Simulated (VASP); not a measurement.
# ZrS2 in VASP: a series of runs, part 2 of 2

VASP 6.6.1. Earlier steps stand in the parts before.

### Step 3. Single point, PBE+D3(BJ)

INCAR reads:

```
SYSTEM = ZrS2
PREC = Accurate
ENCUT = 400
EDIFF = 1E-6
ISMEAR = 0
SIGMA = 0.02
LREAL = .FALSE.
LASPH = .TRUE.
NELM = 120
ALGO = Normal
ISIF = 2
LWAVE = .FALSE.
LCHARG = .FALSE.
LDIPOL = .TRUE.
IDIPOL = 3
DIPOL = 0.5 0.5 0.500
GGA = PE
IVDW = 12
NBANDS = 19
GGA_COMPAT = .FALSE.
NELMDL = -8
```

KPOINTS reads:

```
regular mesh
0
G
  9 9 1
  0 0 0
```

POSCAR reads:

```
ZrS2
1.0
    3.7710000000      0.0000000000      0.0000000000
   -1.8855000000      3.2657817977      0.0000000000
    0.0000000000      0.0000000000     32.0000000000
Zr S
1 2
Direct
    0.0000000000      0.0000000000      0.5000000000
    0.3333333333      0.6666666667      0.5475625000
    0.6666666667      0.3333333333      0.4524375000
```

Potentials or basis: VASP PAW PBE potentials, release 64 (Zr_sv, S).

On the command line:

```bash
> cat potpaw_PBE.64/Zr_sv/POTCAR potpaw_PBE.64/S/POTCAR > POTCAR
> mpirun -np 1 vasp_std > vasp.out
```

OUTCAR:

```text
SYSTEM = ZrS2
   PREC = Accurate
   ENCUT = 400
   EDIFF = 1E-6
   ISMEAR = 0
   LREAL = .FALSE.
   LASPH = .TRUE.
   NELM = 120
   ISIF = 2
   GGA = PE
   IVDW = 12
   NELMDL = -8
 IVDW          = 12

 ion  position               nearest neighbor table
   1  0.000  0.000  0.500-   2 2.66   3 2.66   3 2.66   2 2.66   3 2.66   2 2.66
   2  0.333  0.667  0.548-   1 2.66   1 2.66   1 2.66
   3  0.667  0.333  0.452-   1 2.66   1 2.66   1 2.66

  LATTYP: Found a hexagonal cell.
 ALAT       =     3.7710000000
 C/A-ratio  =     8.4858127818

  Lattice vectors:

 A1 = (   3.7710000000,   0.0000000000,   0.0000000000)
 A2 = (  -1.8855000000,   3.2657817977,   0.0000000000)
 A3 = (   0.0000000000,   0.0000000000,  32.0000000000)

Analysis of symmetry for initial positions (statically):
=====================================================================
 Subroutine PRICEL returns:
 Original cell was already a primitive cell.

 Routine SETGRP: Setting up the symmetry group for a
 hexagonal supercell.

 Subroutine GETGRP returns: Found 12 space group operations
 (whereof 12 operations were pure point group operations)
 out of a pool of 24 trial point group operations.

The static configuration has the point symmetry D_3d.

Analysis of symmetry for dynamics (positions and initial velocities):
=====================================================================
 Subroutine PRICEL returns:
 Original cell was already a primitive cell.

 Routine SETGRP: Setting up the symmetry group for a
 hexagonal supercell.

 Subroutine GETGRP returns: Found 12 space group operations
 (whereof 12 operations were pure point group operations)
 out of a pool of 24 trial point group operations.

The dynamic configuration has the point symmetry D_3d.

 Subroutine INISYM returns: Found 12 space group operations
 (whereof 12 operations are pure point group operations),
 and found     1 'primitive' translations

[... 108 lines left out ...]
   GGA     = PE    functional components
   LHFCALC =     F    Hartree Fock is set to
   AEXX    =    0.0000 exact exchange contribution
   IVDW    =    12    specifies the selected vdW correction
   LEPSILON=     F    determine dielectric tensor
   LRPA    =     F    only Hartree local field effects (RPA)
 non-spin polarized calculation
 Gauss-broadening in eV      SIGMA  =   0.02
  energy-cutoff  :      400.00
  volume of cell :      394.09
 maximum number of plane-waves:      7190
 NGX is ok and might be reduce to    28
   NGX = 13   NGY = 13   NGZ =105

 dipolmoment           0.000000      0.000000      0.000000 electrons x Angstroem

 number of electron      24.0000003 magnetization

 dipolmoment           0.000000      0.000000     -0.000000 electrons x Angstroem

 Free energy of the ion-electron system (eV)
  ---------------------------------------------------
  ext. energy  EPLUGINS =         0.00000000
  ---------------------------------------------------
  free energy    TOTEN  =       -21.27234977 eV

  energy without entropy =      -21.27234977  energy(sigma->0) =      -21.27234977

 E-fermi :  -4.4755     XC(G=0):  -2.0487

 val. band max:       -4.6203349901   @ k =   0.0000   0.0000   0.0000
 cond. band min:      -3.4910138935   @ k =   0.4444   0.0000   0.0000
 fundamental gap:      1.1293210967
 Fermi energy:        -4.4754578089

 k-point     1 :       0.0000    0.0000    0.0000
  band No.  band energies     occupation
      1     -53.8329      2.00000
      2     -31.8155      2.00000
      3     -31.7062      2.00000
      4     -31.7062      2.00000
      5     -16.6164      2.00000
      6     -15.7173      2.00000
[... 241 lines left out ...]
      6     -15.6552      2.00000
[... 11 lines left out ...]
     18       3.5499      0.00000
     19       4.0361      0.00000

------------------------ aborting loop because EDIFF is reached ----------------------------------------

 vacuum level on the upper side and lower side of the slab       (xc-potential included)        -0.006        -0.006

 Edisp (eV)   -0.67626

 E8    (eV) :    -0.3069

  FORCE on cell =-STRESS in cart. coord.  units (eV):
  Direction    XX          YY          ZZ          XY          YZ          ZX
  --------------------------------------------------------------------------------------
  -------------------------------------------------------------------------------------
  Total      -4.01903    -4.01903    -3.57610     0.00000     0.00000    -0.00000
  in kB     -16.33949   -16.33949   -14.53872     0.00000     0.00000    -0.00000
  external pressure =      -15.74 kB  Pullay stress =        0.00 kB

 VOLUME and BASIS-vectors are now :
 -----------------------------------------------------------------------------
  energy-cutoff  :      400.00
  volume of cell :      394.09
      direct lattice vectors                 reciprocal lattice vectors
     3.771000000  0.000000000  0.000000000     0.265181649  0.153102697  0.000000000
    -1.885500000  3.265781798  0.000000000     0.000000000  0.306205393  0.000000000
     0.000000000  0.000000000 32.000000000     0.000000000  0.000000000  0.031250000

 POSITION                                       TOTAL-FORCE (eV/Angst)
 -----------------------------------------------------------------------------------
      0.00000      0.00000     16.00000         0.000000      0.000000      0.000000
     -0.00000      2.17719     17.52200        -0.000000      0.000000     -1.161367
      1.88550      1.08859     14.47800        -0.000000      0.000000      1.161367
 -----------------------------------------------------------------------------------
    total drift:                               -0.000000     -0.000000      0.000000

  FREE ENERGIE OF THE ION-ELECTRON SYSTEM (eV)
  ---------------------------------------------------
  free  energy   TOTEN  =       -21.9486065216 eV

  energy  without entropy=      -21.9486065216  energy(sigma->0) =      -21.94860652

 vacuum level on the upper side and lower side of the slab         1.919         1.919
```

stdout:

```text
POSCAR found type information on POSCAR ZrS
 POSCAR found :  2 types and       3 ions
 scaLAPACK will be used
 LDA part: xc-table for (Slater+PW92), standard interpolation
 POSCAR, INCAR and KPOINTS ok, starting setup
 FFT: planning ... GRIDC
 FFT: planning ... GRID_SOFT
 FFT: planning ... GRID
 WAVECAR not read
 entering main loop
```

It took 3.6 min on 1 thread of Intel Xeon 8481C, shared host; peak memory 0.43 GiB.

Results:

* Free energy: -21.9486 eV
* Largest force: 1.161 eV/Å
* Band gap on the k mesh: 1.13 eV (least direct gap 1.65 eV)
* Dispersion energy per atom: -0.225 eV

Forces in eV/Å, atoms in the order of the input:
```
Zr   0.000  0.000  0.000
S    0.000  0.000 -1.161
S    0.000  0.000  1.161
```

Levels at points of the mesh, in eV from the valence-band top:
```csv
k point,band 8,band 9,band 10,band 11,band 12,band 13,band 14,band 15,band 16,band 17
"(0.00, 0.00, 0.00)",-2.25,-2.25,-0.72,0.00,0.00,1.65,1.65,2.35,4.70,4.70
```

### Step 4. Single point, PBE+D3(BJ)

This run uses another cell than the first one.

INCAR reads:

```
SYSTEM = ZrS2
PREC     = Accurate       ! precision mode
ENCUT    = 400            ! plane-wave cutoff, eV
EDIFF    = 1E-6           ! SCF threshold, eV
ISMEAR   = 0              ! smearing method
SIGMA    = 0.02           ! smearing width, eV
LREAL    = .FALSE.        ! projectors in reciprocal space
LASPH    = .TRUE.         ! aspherical terms in the spheres
NELM     = 120            ! most SCF steps
ALGO     = Normal         ! electronic algorithm
ISIF     = 2              ! what is computed and relaxed
LWAVE    = .FALSE.        ! write WAVECAR
LCHARG   = .FALSE.        ! write CHGCAR
LDIPOL   = .TRUE.       
IDIPOL   = 3            
DIPOL    = 0.5 0.5 0.500
GGA      = PE             ! functional
IVDW     = 12             ! dispersion correction
NBANDS   = 19             ! bands
GGA_COMPAT= .FALSE.      
NELMDL   = -8
```

KPOINTS reads:

```
Automatic mesh
0
G
  9 9 1
  0 0 0
```

POSCAR reads:

```
ZrS2
1.0
    3.6490000000      0.0000000000      0.0000000000
   -1.8245000000      3.1601266984      0.0000000000
    0.0000000000      0.0000000000     32.0000000000
Zr S
1 2
Direct
    0.0000000000      0.0000000000      0.5000000000
    0.3333333333      0.6666666667      0.5445937500
    0.6666666667      0.3333333333      0.4554062500
```

On the command line:

```bash
> cat potpaw_PBE.64/Zr_sv/POTCAR potpaw_PBE.64/S/POTCAR > POTCAR
> mpirun -np 1 vasp_std > vasp.out
```

Run time: 3.1 min. Hardware: 1 thread of Intel Xeon 8481C, shared host; peak memory 0.36 GiB.

It converged, with:

```
Free energy                : -22.1504 eV
Largest force              : 0.373 eV/Å
Band gap on the k mesh     : 1.22 eV (least direct gap 1.70 eV)
Dispersion energy per atom : -0.247 eV
```

Forces in eV/Å, atoms in the order of the input:
```
Zr   0.000  0.000  0.000
S    0.000  0.000  0.373
S    0.000  0.000 -0.373
```

Levels at points of the mesh, in eV from the valence-band top:
| k point | band 10 | band 11 | band 12 | band 13 | band 14 | band 15 |
| --- | --- | --- | --- | --- | --- | --- |
| (0.00, 0.00, 0.00) | -0.84 | 0.00 | 0.00 | 1.70 | 1.70 | 2.71 |

### Step 5. Single point, PBE+D3(BJ)

This run uses another cell than the first one.

INCAR reads:

```
PREC = Accurate
ENCUT = 400
EDIFF = 1E-6
ISMEAR = 0
SIGMA = 0.02
LREAL = F
LASPH = T
NELM = 120
ALGO = Normal
ISIF = 2
LWAVE = F
LCHARG = F
LDIPOL = T
IDIPOL = 3
DIPOL = 0.5 0.5 0.500
GGA = PE
IVDW = 12
NBANDS = 19
GGA_COMPAT = F
NELMDL = -8
```

KPOINTS reads:

```
Automatic mesh
0
Gamma
  9 9 1
```

POSCAR reads:

```
ZrS2
1.0
    3.4670000000      0.0000000000      0.0000000000
   -1.7335000000      3.0025100749      0.0000000000
    0.0000000000      0.0000000000     32.0000000000
Zr S
1 2
Direct
    0.0000000000      0.0000000000      0.5000000000
    0.3333333333      0.6666666667      0.5455781250
    0.6666666667      0.3333333333      0.4544218750
```

Potentials or basis: VASP PAW PBE potentials, release 64 (Zr_sv, S).

On the command line:

```bash
> cat potpaw_PBE.64/Zr_sv/POTCAR potpaw_PBE.64/S/POTCAR > POTCAR
> mpirun -np 1 vasp_std > vasp.out
```

OUTCAR:

```text
PREC = Accurate
   ENCUT = 400
   EDIFF = 1E-6
   ISMEAR = 0
   LREAL = F
   LASPH = T
   NELM = 120
   ISIF = 2
   GGA = PE
   IVDW = 12
   NELMDL = -8
 IVDW          = 12

 ion  position               nearest neighbor table
   1  0.000  0.000  0.500-   2 2.48   3 2.48   2 2.48   3 2.48   3 2.48   2 2.48
   2  0.333  0.667  0.546-   1 2.48   1 2.48   1 2.48
   3  0.667  0.333  0.454-   1 2.48   1 2.48   1 2.48

  LATTYP: Found a hexagonal cell.
 ALAT       =     3.4670000000
 C/A-ratio  =     9.2298817421

  Lattice vectors:

 A1 = (   3.4670000000,   0.0000000000,   0.0000000000)
 A2 = (  -1.7335000000,   3.0025100749,   0.0000000000)
 A3 = (   0.0000000000,   0.0000000000,  32.0000000000)

Analysis of symmetry for initial positions (statically):
=====================================================================
 Subroutine PRICEL returns:
 Original cell was already a primitive cell.

 Routine SETGRP: Setting up the symmetry group for a
 hexagonal supercell.

 Subroutine GETGRP returns: Found 12 space group operations
 (whereof 12 operations were pure point group operations)
[... 159 lines left out ...]
 cond. band min:      -3.1329326462   @ k =   0.4444  -0.0000   0.0000
 fundamental gap:      0.7127727202
 Fermi energy:        -3.6461366716

 k-point     1 :       0.0000    0.0000    0.0000
  band No.  band energies     occupation
      1     -52.4540      2.00000
      2     -30.6460      2.00000
      3     -30.3746      2.00000
      4     -30.3746      2.00000
      5     -16.9279      2.00000
      6     -15.5807      2.00000
[... 241 lines left out ...]
      6     -15.4582      2.00000
[... 11 lines left out ...]
     18       4.7720      0.00000
     19       5.2669      0.00000

------------------------ aborting loop because EDIFF is reached ----------------------------------------

 vacuum level on the upper side and lower side of the slab       (xc-potential included)        -0.007        -0.007

 Edisp (eV)   -0.82260

 E8    (eV) :    -0.3735

  FORCE on cell =-STRESS in cart. coord.  units (eV):
  Direction    XX          YY          ZZ          XY          YZ          ZX
  --------------------------------------------------------------------------------------
  -------------------------------------------------------------------------------------
  Total       5.55135     5.55135     3.30908     0.00000     0.00000    -0.00000
  in kB      26.70061    26.70061    15.91583     0.00000     0.00000    -0.00000
  external pressure =       23.11 kB  Pullay stress =        0.00 kB

 VOLUME and BASIS-vectors are now :
 -----------------------------------------------------------------------------
  energy-cutoff  :      400.00
  volume of cell :      333.11
      direct lattice vectors                 reciprocal lattice vectors
     3.467000000  0.000000000  0.000000000     0.288433804  0.166527335  0.000000000
    -1.733500000  3.002510075  0.000000000     0.000000000  0.333054669  0.000000000
     0.000000000  0.000000000 32.000000000     0.000000000  0.000000000  0.031250000

 POSITION                                       TOTAL-FORCE (eV/Angst)
 -----------------------------------------------------------------------------------
      0.00000      0.00000     16.00000         0.000000      0.000000      0.000000
     -0.00000      2.00167     17.45850        -0.000000      0.000000      1.152174
      1.73350      1.00084     14.54150        -0.000000     -0.000000     -1.152174
 -----------------------------------------------------------------------------------
    total drift:                               -0.000000      0.000000      0.000000

  FREE ENERGIE OF THE ION-ELECTRON SYSTEM (eV)
  ---------------------------------------------------
  free  energy   TOTEN  =       -21.8844276497 eV

  energy  without entropy=      -21.8844276497  energy(sigma->0) =      -21.88442765

 vacuum level on the upper side and lower side of the slab         2.164         2.164
```

OSZICAR:

```text
N       E                     dE             d eps       ncg     rms          rms(c)
DAV:   1     0.156173512733E+03    0.15617E+03   -0.92035E+03   608   0.749E+02
DAV:   2    -0.335112926526E+01   -0.15952E+03   -0.15411E+03   627   0.197E+02
DAV:   3    -0.222543978785E+02   -0.18903E+02   -0.18761E+02   824   0.621E+01
[... 17 lines left out ...]
DAV:  21    -0.210618019078E+02   -0.36834E-04   -0.13197E-06   517   0.372E-03    0.107E-03
DAV:  22    -0.210618161538E+02   -0.14246E-04   -0.44586E-07   522   0.199E-03    0.950E-04
DAV:  23    -0.210618199948E+02   -0.38411E-05   -0.78201E-08   509   0.856E-04    0.550E-04
DAV:  24    -0.210618224960E+02   -0.25011E-05   -0.72855E-08   457   0.669E-04    0.474E-04
DAV:  25    -0.210618229456E+02   -0.44963E-06   -0.49435E-09   440   0.238E-04
   1 F= -.21884428E+02 E0= -.21884428E+02  d E =-.159445E-46
```

stdout:

```text
POSCAR found type information on POSCAR ZrS
 POSCAR found :  2 types and       3 ions
 scaLAPACK will be used
 LDA part: xc-table for (Slater+PW92), standard interpolation
 POSCAR, INCAR and KPOINTS ok, starting setup
 FFT: planning ... GRIDC
 FFT: planning ... GRID_SOFT
 FFT: planning ... GRID
 WAVECAR not read
 entering main loop
```

Run time: 2.4 min. Hardware: 1 thread of Intel Xeon 8481C, shared host; peak memory 0.35 GiB.

Results:

| Quantity | Value |
| --- | --- |
| Free energy | -21.8844 eV |
| Largest force | 1.152 eV/Å |
| Band gap on the k mesh | 0.71 eV (least direct gap 1.62 eV) |
| Dispersion energy per atom | -0.274 eV |

Forces on the atoms (eV/Å):
```
Zr   0.000  0.000  0.000
S    0.000  0.000  1.152
S    0.000  0.000 -1.152
```

Caveat: semilocal functionals underestimate gaps, and a narrow one can read as zero.

### Step 6. Single point, PBE+D3(BJ)

This run uses another cell than the first one.

INCAR reads:

```
SYSTEM = ZrS2
ALGO = Normal
DIPOL = 0.5 0.5 0.500
EDIFF = 1E-6
ENCUT = 400
GGA = PE
GGA_COMPAT = .False.
IDIPOL = 3
ISIF = 2
ISMEAR = 0
IVDW = 12
LASPH = .True.
LCHARG = .False.
LDIPOL = .True.
LREAL = .False.
LWAVE = .False.
NBANDS = 19
NELM = 120
NELMDL = -8
PREC = Accurate
SIGMA = 0.02
```

KPOINTS reads:

```
k-points
0
Gamma
  9 9 1
  0 0 0
```

POSCAR reads:

```
ZrS2
1.0
    3.5880000000      0.0000000000      0.0000000000
   -1.7940000000      3.1072991488      0.0000000000
    0.0000000000      0.0000000000     32.0000000000
Zr S
1 2
Direct
    0.0000000000      0.0000000000      0.5000000000
    0.3333333333      0.6666666667      0.5465781250
    0.6666666667      0.3333333333      0.4534218750
```

Potentials or basis: VASP PAW PBE potentials, release 64 (Zr_sv, S).

On the command line:

```bash
> cat potpaw_PBE.64/Zr_sv/POTCAR potpaw_PBE.64/S/POTCAR > POTCAR
> mpirun -np 1 vasp_std > vasp.out
```

Wall time 88 s (1 thread of Intel Xeon 8481C, shared host); peak memory 0.36 GiB.

It converged, with:

| Property | Result |
| --- | --- |
| Free energy | -22.1433 eV |
| Largest force | 0.039 eV/Å |
| Band gap on the k mesh | 0.91 eV (least direct gap 1.66 eV) |
| Dispersion energy per atom | -0.253 eV |

Forces on the atoms (eV/Å):
```
Zr   0.000  0.000  0.000
S    0.000  0.000 -0.039
S    0.000  0.000  0.039
```

Levels at points of the mesh, in eV from the valence-band top:
```
           k point  band 9  band 10  band 11  band 12  band 13  band 14  band 15  band 16
(0.00, 0.00, 0.00)   -2.59    -1.09     0.00     0.00     1.66     1.66     2.37     5.13
```

### Step 7. Summary

```csv
cell,gap on the mesh (eV),largest force (eV/Å)
"a = 3.771, b = 3.771, c = 32.000 Å, angles 90.0, 90.0, 120.0°, 3 atoms, atomic positions A",1.31,0.57
"a = 3.771, b = 3.771, c = 32.000 Å, angles 90.0, 90.0, 120.0°, 3 atoms, atomic positions B",1.13,1.16
"a = 3.649, b = 3.649, c = 32.000 Å, angles 90.0, 90.0, 120.0°, 3 atoms, atomic positions C",1.22,0.37
"a = 3.467, b = 3.467, c = 32.000 Å, angles 90.0, 90.0, 120.0°, 3 atoms, atomic positions A",0.71,1.15
"a = 3.588, b = 3.588, c = 32.000 Å, angles 90.0, 90.0, 120.0°, 3 atoms, atomic positions D",0.91,0.04
```

Alike in all rows: task single point; level PBE+D3(BJ); potentials or basis VASP PAW PBE potentials, release 64 (Zr_sv, S); no spin polarisation; k mesh 9 × 9 × 1; cutoff (eV) 400; smearing gaussian 0.02 eV.

Caveats: semilocal functionals underestimate gaps, and a narrow one can read as zero (at least some runs).

Absolute energies hang on the potentials; compare differences alone.
